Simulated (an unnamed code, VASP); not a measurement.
**Hf4Cd in VASP and in the unnamed code**

INCAR

```
ALGO = Fast
EDIFF = 1E-6
EDIFFG = -0.04
ENCUT = 600
GGA = PE
IBRION = 2
ISIF = 3
ISMEAR = 0
LASPH = T
LCHARG = F
LREAL = F
LWAVE = F
NELM = 60
NSW = 90
PREC = Accurate
SIGMA = 0.1
```

The input KPOINTS:

```
k-points
0
Gamma
  4 4 4
```

POSCAR

```
Hf4Cd
1.0
   -2.9697065600      2.9697065600      2.9697065600
    2.9697065600     -2.9697065600      2.9697065600
    2.9697065600      2.9697065600     -2.9697065600
Hf Cd
4 1
Direct
    0.0000000000      0.0000000000      0.5000000000
    0.0000000000      0.5000000000      0.0000000000
    0.5000000000      0.0000000000      0.0000000000
    0.5000000000      0.5000000000      0.5000000000
    0.0000000000      0.0000000000      0.0000000000
```

Input for the unnamed code:

```yaml
crystal:
  lattice:
    - [-2.96970656, 2.96970656, 2.96970656]
    - [2.96970656, -2.96970656, 2.96970656]
    - [2.96970656, 2.96970656, -2.96970656]
  atoms:
    - { symbol: Hf, position: [0.0, 0.0, 0.5] }
    - { symbol: Hf, position: [0.0, 0.5, 0.0] }
    - { symbol: Hf, position: [0.5, 0.0, 0.0] }
    - { symbol: Hf, position: [0.5, 0.5, 0.5] }
    - { symbol: Cd, position: [0.0, 0.0, 0.0] }
basis:
  ecutwfc: 420
kpoints:
  mp_grid: { grid: [4, 4, 4] }
hamiltonian:
  xc: pbe
scf:
  occupations: { method: gaussian, width: 0.1 }
  lower_state_search: "off"
output:
  forces: true
  stress: true
  eigenvalues: true
relax:
  adjacent_minimum: "off"
  f_tol: 0.04
  max_steps: 70
  cell: { stress_tol: 0.4 }
```

Change from the starting cell: species swapped into the CrGa4 type (Im-3m, No. 229).

Alike in both runs: task relaxation of cell and atoms; functional PBE; k mesh 4 × 4 × 4; occupations gaussian, width 0.1 eV; no spin polarisation.

|  | VASP | unnamed code |
| --- | --- | --- |
| version | VASP 6.6.1 | unnamed code |
| potentials or method | VASP PAW PBE potentials, release 64 (Hf_pv, Cd), cutoff 600 eV | scalar-relativistic, plane waves, PAW |
| valence electrons in the cell | 52 | 124 |

The unnamed code gave:

```
gap on the k mesh at the Fermi level, each at its own relaxed structure (eV) : none
relaxed volume (Å³/atom)                                                     : 26.68
relaxed cell length with the largest relative difference (Å)                 : 5.575
```

**Question.** Which values does VASP return?

**Answer.** gap on the k mesh at the Fermi level, each at its own relaxed structure (eV): none; relaxed volume (Å³/atom): 26.59; relaxed cell length with the largest relative difference (Å): 5.569.

A gap of «none» marks a metal or a gap that the smearing closes. VASP's potentials hold 52 valence electrons a cell and the unnamed code's 124, so a difference there can come from the potentials and not from the codes.

The k mesh is coarse, so the values compare programs but aren't converged. Spin-orbit coupling is off throughout. Noted on VASP's run: the volume moved by over 15 %.

Time and hardware:

|  | VASP | unnamed code |
| --- | --- | --- |
| wall time | not given | 9 s |
| run on | 1 core | 1 thread |
| processor | Intel Xeon 8259CL | AMD EPYC 9R45 (Zen 5) |
| launch command | `mpirun -np 1 vasp_std > vasp.out` | `dft run input.yaml --threads 1 --pin off --max-ram 2048MiB --backend cpu --events-out ev --progress --plain --runs-dir out` |

Each run was timed once on a shared host, so it is rough. The unnamed code's time covers its whole relaxation, of 5 steps. The unnamed code was a development build.
